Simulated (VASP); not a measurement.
Pd: relaxation of cell and atoms with PBEsol

Pd:

```
Pd
1.0
     2.75000    0.00000    0.00000
    -1.37500    2.38157    0.00000
     0.00000    0.00000    4.49075
Pd
2
Cartesian
  0.0000 1.5877 1.1227
  1.3750 0.7939 3.3681
```

This isn't the form of Pd at room conditions, which is fcc.

```yaml
Program: VASP 6.6.1
Task: relaxation of cell and atoms
Functional: PBEsol
Potentials_or_basis: VASP PAW PBE potentials, release 64 (Pd)
Cutoff: 500 eV
k_mesh: 10 × 10 × 6
Occupations: fermi-dirac, width 0.05 eV
Spin: no spin polarisation
Dipole_correction: no
Further_INCAR_settings: ALGO = Normal; EDIFF = 1e-07; IBRION = 2; EDIFFG = -0.02; NSW = 80; ISIF = 3
```

```
Relaxed volume                        : 14.62 Å³/atom
Relaxed cell                          : a = 2.719 Å, b = 2.719 Å, c = 4.566 Å, α = 90.00°, β = 90.00°, γ = 120.00°
Space group after relaxing (to 0.1 Å) : P6_3/mmc (No. 194)
Energy gained by relaxing             : 4.4 meV/atom
Ionic steps                           : 6
Pressure after relaxing               : -0.2 GPa
Band gap on the k mesh                : zero (bands 10 and 11 overlap by 0.94 eV)
```

Stress tensor (GPa, compression positive):
```
-0.21  0.00  0.00
 0.00 -0.21  0.00
 0.00  0.00 -0.06
```

The path:
```csv
step,energy change (eV),largest force (eV/Å),pressure (GPa),volume (Å³)
1,0.0000,0.0000,-1.22,29.41
2,-0.0060,0.0000,2.02,28.93
3,-0.0061,0.0000,1.60,28.99
4,-0.0080,0.0000,-0.44,29.30
5,-0.0087,0.0000,0.20,29.19
6,-0.0087,0.0000,-0.16,29.25
```

Final structure:
```xyz
2
Lattice="2.7195 0.0000 0.0000 -1.3597 2.3551 0.0000 0.0000 0.0000 4.5662" Properties=species:S:1:pos:R:3 pbc="T T T"
Pd    0.0000    1.5701    1.1416
Pd    1.3597    0.7850    3.4247
```

Levels at points of the mesh, in eV from the Fermi level:
```
           k point  band 6  band 7  band 8  band 9  band 10  band 11  band 12  band 13  band 14
(0.00, 0.00, 0.00)   -2.46   -2.46   -1.66   -1.66    -0.23    -0.23     0.65     6.91    17.14
(0.50, 0.00, 0.00)   -2.23   -1.84    0.03    0.05     0.24     2.60     4.59     9.66     9.91
(0.00, 0.00, 0.50)   -2.84   -2.84   -2.84   -0.70    -0.70    -0.70    -0.70    13.93    13.93
(0.50, 0.00, 0.50)   -1.56   -0.50   -0.50    0.16     0.16     2.58     2.58     8.33     8.33
```

Wall time 76 s on 1 thread of Intel Xeon 8481C (shared host), peak memory 0.15 GiB.

Caveat: the PAW data sets were made with another functional, which shifts forces and pressure a little.
